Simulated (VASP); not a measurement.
# YCo2B2 (I4/mmm) in VASP: a series of runs

The runs below take YCo2B2 through single point, with LDA.

Program: VASP 6.6.1. These are calculated values, not measurements. Logs are shortened: lines on timing, memory, paths and dates and some standing lists are left out, and cuts for length are marked.

## (1) The cell of the first run

It takes space group I4/mmm (No. 139, tetragonal). The conventional cell has a = 3.603 Å, b = 3.603 Å, c = 9.434 Å, α = 90.00°, β = 90.00°, γ = 90.00°. Within 3.0 Å of Co (site symmetry -4m2) lie 4 B at 2.17 Å and 4 Co at 2.55 Å and 4 Y at 2.97 Å. Within 2.9 Å of B (site symmetry 4mm) lie 4 Co at 2.17 Å and 1 B at 2.30 Å and 4 Y at 2.80 Å. Y (site symmetry 4/mmm) has 10 B at 2.80 to 3.57 Å and 8 Co at 2.97 Å and 4 Y at 3.60 Å within 3.7 Å.

## (2) Single point, LDA

File INCAR:

```
PREC     = Accurate       # precision mode
ENCUT    = 520            # plane-wave cutoff, eV
EDIFF    = 1E-6           # SCF threshold, eV
ISMEAR   = -1             # smearing method
SIGMA    = 0.1086         # smearing width, eV
LREAL    = F              # projectors in reciprocal space
LASPH    = T              # aspherical terms in the spheres
NELM     = 100            # most SCF steps
ALGO     = Normal         # electronic algorithm
ISIF     = 2              # what is computed and relaxed
LWAVE    = F              # write WAVECAR
LCHARG   = F              # write CHGCAR
GGA      = CA             # functional
NBANDS   = 26             # bands
```

File KPOINTS:

```
Automatic mesh
0
Gamma
  7 7 7
```

File POSCAR:

```
YCo2B2
1.0
   -1.8013437000      1.8013437000      4.7169623200
    1.8013437000     -1.8013437000      4.7169623200
    1.8013437000      1.8013437000     -4.7169623200
Co B Y
2 2 1
Direct
    0.7500000000      0.2500000000      0.5000000000
    0.2500000000      0.7500000000      0.5000000000
    0.3780000000      0.3780000000      0.0000000000
    0.6220000000      0.6220000000      0.0000000000
    0.0000000000      0.0000000000      0.0000000000
```

Potentials or basis: VASP PAW LDA potentials, release 64 (Co, B, Y_sv).

Run with:

```sh
> cat potpaw_LDA.64/Co/POTCAR potpaw_LDA.64/B/POTCAR potpaw_LDA.64/Y_sv/POTCAR > POTCAR
> mpirun -np 1 vasp_std > vasp.out
```

OUTCAR:

```text
PREC = Accurate
   ENCUT = 520
   EDIFF = 1E-6
   ISMEAR = -1
   LREAL = F
   LASPH = T
   NELM = 100
   ISIF = 2
   GGA = CA

 ion  position               nearest neighbor table
   1  0.750  0.250  0.500-   3 2.17   4 2.17   3 2.17   4 2.17   2 2.55   2 2.55   2 2.55   2 2.55
                             5 2.97   5 2.97   5 2.97   5 2.97
   2  0.250  0.750  0.500-   3 2.17   4 2.17   3 2.17   4 2.17   1 2.55   1 2.55   1 2.55   1 2.55
                             5 2.97   5 2.97   5 2.97   5 2.97
   3  0.378  0.378  0.000-   1 2.17   2 2.17   2 2.17   1 2.17   5 2.80   5 2.80   5 2.80   5 2.80

   4  0.622  0.622  0.000-   2 2.17   1 2.17   1 2.17   2 2.17   5 2.80   5 2.80   5 2.80   5 2.80

   5  0.000  0.000  0.000-   4 2.80   4 2.80   4 2.80   3 2.80   4 2.80   3 2.80   3 2.80   3 2.80
                             1 2.97   2 2.97   1 2.97   2 2.97   1 2.97   1 2.97   2 2.97   2 2.97

  LATTYP: Found a body centered tetragonal cell.
 ALAT       =     3.6026874000
 C/A-ratio  =     2.6185798524

  Lattice vectors:

 A1 = (  -1.8013437000,   1.8013437000,   4.7169623200)
 A2 = (   1.8013437000,  -1.8013437000,   4.7169623200)
 A3 = (   1.8013437000,   1.8013437000,  -4.7169623200)

Analysis of symmetry for initial positions (statically):
=====================================================================
 Subroutine PRICEL returns:
 Original cell was already a primitive cell.

 Routine SETGRP: Setting up the symmetry group for a
 body centered tetragonal supercell.

 Subroutine GETGRP returns: Found 16 space group operations
 (whereof 16 operations were pure point group operations)
 out of a pool of 16 trial point group operations.

The static configuration has the point symmetry D_4h.

Analysis of symmetry for dynamics (positions and initial velocities):
=====================================================================
 Subroutine PRICEL returns:
 Original cell was already a primitive cell.

 Routine SETGRP: Setting up the symmetry group for a
 body centered tetragonal supercell.

 Subroutine GETGRP returns: Found 16 space group operations
 (whereof 16 operations were pure point group operations)
 out of a pool of 16 trial point group operations.

The dynamic configuration has the point symmetry D_4h.

 Subroutine INISYM returns: Found 16 space group operations
 (whereof 16 operations are pure point group operations),
 and found     1 'primitive' translations

----------------------------------------------------------------------------------------

                                     Primitive cell

  volume of cell :      61.2231

  direct lattice vectors                    reciprocal lattice vectors
    -1.801343700  1.801343700  4.716962320     0.000000000  0.277570571  0.106000423
     1.801343700 -1.801343700  4.716962320     0.277570571  0.000000000  0.106000423
     1.801343700  1.801343700 -4.716962320     0.277570571  0.277570571  0.000000000

  length of vectors
     5.360915200  5.360915200  5.360915200     0.297122048  0.297122048  0.392544067

  position of ions in fractional coordinates (direct lattice)
     0.750000000  0.250000000  0.500000000
     0.250000000  0.750000000  0.500000000
     0.378000000  0.378000000  0.000000000
     0.622000000  0.622000000  0.000000000
     0.000000000  0.000000000  0.000000000

  ion indices of the primitive-cell ions
   primitive index   ion index
                 1           1
                 2           2
                 3           3
                 4           4
                 5           5

----------------------------------------------------------------------------------------

 KPOINTS: Automatic mesh

Automatic generation of k-mesh.
 Grid dimensions read from file:
 generate k-points for:    7    7    7

 Generating k-lattice:

  Cartesian coordinates                     Fractional coordinates (reciprocal lattice)
     0.000000000  0.039652939  0.015142918     0.142857143  0.000000000  0.000000000
     0.039652939  0.000000000  0.015142918     0.000000000  0.142857143  0.000000000
     0.039652939  0.039652939  0.000000000     0.000000000  0.000000000  0.142857143

  Length of vectors
     0.042446007  0.042446007  0.056077724

  Shift w.r.t. Gamma in fractional coordinates (k-lattice)
     0.000000000  0.000000000  0.000000000

 Subroutine IBZKPT returns following result:
 ===========================================

 Found     40 irreducible k-points:

 Following reciprocal coordinates:
            Coordinates               Weight
  0.000000  0.000000  0.000000      1.000000
  0.142857 -0.000000  0.000000      8.000000
  0.285714  0.000000  0.000000      8.000000
  0.428571 -0.000000  0.000000      8.000000
  0.142857  0.142857  0.000000      8.000000
  0.285714  0.142857  0.000000     16.000000
[... 16 lines left out ...]
 -0.142857  0.285714  0.142857      8.000000
 -0.428571  0.428571  0.142857      8.000000
 [... further k-points ...]
   k-points           NKPTS =     40   k-points in BZ     NKDIM =     40   number of bands    NBANDS=     26
   number of dos      NEDOS =    301   number of ions     NIONS =      5
   total plane-waves  NPLWV =  64000
   dimension x,y,z NGX =    40 NGY =   40 NGZ =   40
   dimension x,y,z NGXF=    80 NGYF=   80 NGZF=   80
   ions per type =               2   2   1
   NGX,Y,Z   is equivalent  to a cutoff of  12.40, 12.40, 12.40 a.u.
   NGXF,Y,Z  is equivalent  to a cutoff of  24.81, 24.81, 24.81 a.u.
 SYSTEM =  unknown system
   PREC   = accura    normal or accurate (medium, high low for compatibility)
   ISTART =      0    job   : 0-new  1-cont  2-samecut
   ICHARG =      2    charge: 1-file 2-atom 10-const
   ISPIN  =      1    spin polarized calculation?
   LNONCOLLINEAR =      F non collinear calculations
   LSORBIT =      F    spin-orbit coupling
   LASPH  =      T    aspherical Exc in radial PAW
   ENCUT  =  520.0 eV  38.22 Ry    6.18 a.u.   9.97  9.97  9.97*2*pi/ulx,y,z
   NELM   =    100;   NELMIN=  2; NELMDL= -5     # of ELM steps
   EDIFF  = 0.1E-05   stopping-criterion for ELM
   LREAL  =      F    real-space projection
   EDIFFG = 0.1E-04   stopping-criterion for IOM
   NSW    =      0    number of steps for IOM
   IBRION =     -1    ionic relax: 0-MD 1-quasi-New 2-CG
   NFREE  =      0    steps in history (QN), initial steepest desc. (CG)
   ISIF   =      2    stress and relaxation
   ISYM   =      2    0-nonsym 1-usesym 2-fastsym
   POTIM  = 0.5000    time-step for ionic-motion
   TEBEG  =    0.0;   TEEND  =   0.0 temperature during run
   PSTRESS=    0.0 pullay stress
   NELECT =      35.0000    total number of electrons
   NUPDOWN=      -1.0000    fix difference up-down
   EMIN   =  10.00;   EMAX   =-10.00  energy-range for DOS
   EFERMI =   0.00;   METHOD = LEGACY
   ISMEAR =    -1;   SIGMA  =   0.11  broadening in eV -4-tet -1-fermi 0-gaus
   EFERMI_NEDOS =   21; number of points for ismear=-14 and -15
   IALGO  =     38    algorithm
   IMIX   =      4    mixing-type and parameters
     AMIX     =   0.40;   BMIX     =  1.00
     AMIX_MAG =   1.60;   BMIX_MAG =  1.00
  volume/ion in A,a.u.               =      12.24        82.63
  Fermi-wavevector in a.u.,A,eV,Ry     =   1.358707  2.567583 25.117489  1.846083
  Thomas-Fermi vector in A             =   2.485517
   LORBIT       =      0    0 simple, 1 ext, 2 COOP (PROOUT), +10 PAW based schemes
   GGA     = CA    functional components
   LHFCALC =     F    Hartree Fock is set to
   AEXX    =    0.0000 exact exchange contribution
   IVDW    =     0    specifies the selected vdW correction
   LEPSILON=     F    determine dielectric tensor
   LRPA    =     F    only Hartree local field effects (RPA)
 non-spin polarized calculation
  energy-cutoff  :      520.00
  volume of cell :       61.22
 maximum number of plane-waves:      1666
   NGX = 19   NGY = 19   NGZ = 19

 number of electron      34.9999994 magnetization

 Free energy of the ion-electron system (eV)
  ---------------------------------------------------
  ext. energy  EPLUGINS =         0.00000000
  ---------------------------------------------------
  free energy    TOTEN  =       -40.48758787 eV

  energy without entropy =      -40.36306106  energy(sigma->0) =      -40.42532447

 E-fermi :   6.4185     XC(G=0): -12.1750

 val. band max:        6.4113806581   @ k =   0.4286   0.2857   0.0000
 cond. band min:       6.4284097474   @ k =  -0.1429  -0.1429   0.1429
 fundamental gap:      0.0170290893
 Fermi energy:         6.4184828110

 k-point     1 :       0.0000    0.0000    0.0000
  band No.  band energies     occupation
      1     -35.0042      2.00000
      2     -15.1816      2.00000
      3     -15.0913      2.00000
      4     -15.0913      2.00000
      5      -3.2447      2.00000
      6       0.8405      2.00000
[... 18 lines left out ...]
     25      13.4499      0.00000
     26      13.7461      0.00000

 k-point     2 :       0.1429   -0.0000    0.0000
  band No.  band energies     occupation
      1     -34.9996      2.00000
      2     -15.1758      2.00000
      3     -15.1636      2.00000
      4     -15.0835      2.00000
      5      -2.9591      2.00000
      6       0.6509      2.00000
[... 18 lines left out ...]
     25      12.3705      0.00000
     26      13.2919      0.00000

 k-point     3 :       0.2857    0.0000    0.0000
  band No.  band energies     occupation
      1     -34.9893      2.00000
      2     -15.3220      2.00000
      3     -15.1617      2.00000
      4     -15.0660      2.00000
      5      -2.1838      2.00000
      6       0.3424      2.00000
[... 572 lines left out ...]
 k-point    23 :      -0.1429    0.2857    0.1429
  band No.  band energies     occupation
      1     -34.9810      2.00000
      2     -15.4444      2.00000
      3     -15.1479      2.00000
      4     -15.0520      2.00000
      5      -1.3342      2.00000
      6       0.0688      2.00000
[... 18 lines left out ...]
     25      11.7100      0.00000
     26      13.5111      0.00000

 k-point    24 :      -0.4286    0.4286    0.1429
  band No.  band energies     occupation
      1     -34.9666      2.00000
      2     -15.4016      2.00000
      3     -15.2642      2.00000
      4     -15.1248      2.00000
      5      -0.8044      2.00000
      6       0.0286      2.00000
[... 18 lines left out ...]
     25      12.9371      0.00000
     26      13.4955      0.00000

 [... further k-points ...]

------------------------ aborting loop because EDIFF is reached ----------------------------------------

  FORCE on cell =-STRESS in cart. coord.  units (eV):
  Direction    XX          YY          ZZ          XY          YZ          ZX
  --------------------------------------------------------------------------------------
  -------------------------------------------------------------------------------------
  Total       -8.5349384     -8.5349384    -10.1387346      0.0000000      0.0000000      0.0000000
  in kB     -223.3548587   -223.3548587   -265.3253647      0.0000000      0.0000000      0.0000000
  external PRESSURE =    -237.3450274 kB  Pullay stress =       0.0000000 kB

 VOLUME and BASIS-vectors are now :
 -----------------------------------------------------------------------------
  energy-cutoff  :      520.00
  volume of cell :       61.22
      direct lattice vectors                 reciprocal lattice vectors
    -1.801343700  1.801343700  4.716962320     0.000000000  0.277570571  0.106000423
     1.801343700 -1.801343700  4.716962320     0.277570571  0.000000000  0.106000423
     1.801343700  1.801343700 -4.716962320     0.277570571  0.277570571  0.000000000

 POSITION                                       TOTAL-FORCE (eV/Angst)
 -----------------------------------------------------------------------------------
      0.00000      1.80134      2.35848         0.000000      0.000000      0.000000
      1.80134      0.00000      2.35848         0.000000      0.000000      0.000000
      0.00000      0.00000      3.56602        -0.000000     -0.000000     -1.625926
      0.00000      0.00000      5.86790         0.000000      0.000000      1.625926
      0.00000      0.00000      0.00000         0.000000      0.000000      0.000000
 -----------------------------------------------------------------------------------
    total drift:                                0.000000     -0.000000     -0.000000

  FREE ENERGIE OF THE ION-ELECTRON SYSTEM (eV)
  ---------------------------------------------------
  free  energy   TOTEN  =       -40.4875878735 eV

  energy  without entropy=      -40.3630610572  energy(sigma->0) =      -40.42532447
```

Run time: 81 s. Hardware: 1 thread of Intel Xeon 6975P-C (Granite Rapids), shared host; peak memory 0.25 GiB.

Results:

* Free energy: -40.4876 eV
* Pressure: -23.7 GPa
* Largest force: 1.626 eV/Å
* Band gap on the k mesh: zero (an odd number of electrons rules out a gap without spin polarisation)

Forces on the atoms (eV/Å):
```
Co   0.000  0.000  0.000
Co   0.000  0.000  0.000
B    0.000  0.000 -1.626
B    0.000  0.000  1.626
Y    0.000  0.000  0.000
```

Caveat: the cell stands under tension; the run has no spin polarisation; forces of over 1 eV/Å act on the atoms, so gaps and moduli don't describe the material at rest.

## (3) Single point, LDA

File INCAR:

```
PREC = Accurate ; ENCUT = 520
EDIFF = 1E-6 ; ISMEAR = -1
SIGMA = 0.001 ; LREAL = F
LASPH = T ; NELM = 100
ALGO = Normal ; ISIF = 2
LWAVE = F ; LCHARG = F
NBANDS = 26
```

KPOINTS is that of step 2.

POSCAR is that of step 2.

Potentials or basis: VASP PAW LDA potentials, release 64 (Co, B, Y_sv).

Run with:

```sh
> cat potpaw_LDA.64/Co/POTCAR potpaw_LDA.64/B/POTCAR potpaw_LDA.64/Y_sv/POTCAR > POTCAR
> mpirun -np 1 vasp_std > vasp.out
```

Wall time 79 s (1 thread of Intel Xeon 6975P-C (Granite Rapids), shared host); peak memory 0.25 GiB.

The run converged. Its results:

```
Free energy            : -40.4285 eV
Pressure               : -23.7 GPa
Largest force          : 1.668 eV/Å
Band gap on the k mesh : zero (an odd number of electrons rules out a gap without spin polarisation)
```

Forces in eV/Å, atoms in the order of the input:
```
Co   0.000  0.000  0.000
Co   0.000  0.000  0.000
B    0.000  0.000 -1.668
B    0.000  0.000  1.668
Y    0.000  0.000  0.000
```

Stress tensor (GPa, compression positive):
```
-22.12   0.00   0.00
  0.00 -22.12   0.00
  0.00   0.00 -26.79
```

Levels at points of the mesh, in eV from the Fermi level:
| k point | band 13 | band 14 | band 15 | band 16 | band 17 | band 18 | band 19 | band 20 | band 21 | band 22 |
| --- | --- | --- | --- | --- | --- | --- | --- | --- | --- | --- |
| (0.00, 0.00, 0.00) | -1.14 | -0.83 | -0.67 | -0.09 | -0.09 | 0.00 | 0.15 | 0.58 | 3.31 | 3.31 |

Caveat: the cell stands under tension; the run has no spin polarisation; forces of over 1 eV/Å act on the atoms, so gaps and moduli don't describe the material at rest.

## (4) Single point, LDA, non-collinear spin, zero start, spin-orbit coupling

File INCAR:

```
SYSTEM = YCo2B2
PREC     = Accurate       ! precision mode
ENCUT    = 520            ! plane-wave cutoff, eV
EDIFF    = 1E-7           ! SCF threshold, eV
ISMEAR   = -1             ! smearing method
SIGMA    = 0.1086         ! smearing width, eV
LREAL    = .FALSE.        ! projectors in reciprocal space
LASPH    = .TRUE.         ! aspherical terms in the spheres
NELM     = 150            ! most SCF steps
ALGO     = Normal         ! electronic algorithm
ISIF     = 2              ! what is computed and relaxed
LWAVE    = .FALSE.        ! write WAVECAR
LCHARG   = .TRUE.         ! write CHGCAR
MAGMOM   = 0 0 0 0 0 0 0 0 0 0 0 0 0 0 0 ! initial moments
LORBIT   = 11             ! projections on sites
LSORBIT  = .TRUE.         ! spin-orbit coupling
GGA_COMPAT= .FALSE.      
LORBMOM  = .TRUE.       
LMAXMIX  = 4              ! l up to which the mixer works
GGA      = CA             ! functional
LVHAR    = .TRUE.       
NBANDS   = 50             ! bands
```

File KPOINTS:

```
Automatic mesh
0
G
  7 7 7
  0 0 0
```

POSCAR is that of step 3.

Run with:

```sh
> cat potpaw_LDA.64/Co/POTCAR potpaw_LDA.64/B/POTCAR potpaw_LDA.64/Y_sv/POTCAR > POTCAR
> mpirun -np 1 vasp_ncl > vasp.out
```

It took 7.9 min on 1 thread of Intel Xeon 6975P-C (Granite Rapids), shared host; peak memory 0.49 GiB.

It converged, with:

| Quantity | Value |
| --- | --- |
| Free energy | -40.5565 eV |
| Pressure | -23.6 GPa |
| Largest force | 1.620 eV/Å |
| Net moment | 0.00 μB per cell |
| Valence electrons inside the program's atomic spheres | Co 8.37; B 1.67; Y 9.81 |

Forces in eV/Å, atoms in the order of the input:
```
Co   0.000  0.000  0.000
Co   0.000  0.000  0.000
B    0.000  0.000 -1.620
B    0.000  0.000  1.620
Y    0.000  0.000  0.000
```

Stress tensor (GPa, compression positive):
```
-22.23   0.00   0.00
  0.00 -22.23   0.00
  0.00   0.00 -26.41
```

Moments on the atoms (μB; x, y, z):
```
Co  0.00 0.00 0.00
Co  0.00 0.00 0.00
B   0.00 0.00 0.00
B   0.00 0.00 0.00
Y   0.00 0.00 0.00
```

Caveat: the cell stands under tension; forces of over 1 eV/Å act on the atoms, so gaps and moduli don't describe the material at rest.

## (5) Overview

```csv
spin,smearing,gap on the mesh (eV),pressure (GPa),largest force (eV/Å)
off,fermi-dirac 0.1086 eV,none,-23.7,1.63
off,fermi-dirac 0.001 eV,none,-23.7,1.67
"non-collinear, zero start, SOC",fermi-dirac 0.1086 eV,-,-23.6,1.62
```

Alike in all rows: task single point; level LDA; potentials or basis VASP PAW LDA potentials, release 64 (Co, B, Y_sv); cell as given; k mesh 7 × 7 × 7; cutoff (eV) 520.

Caveats: the cell stands under tension; forces of over 1 eV/Å act on the atoms, so gaps and moduli don't describe the material at rest.

Absolute energies hang on the potentials; compare differences alone.
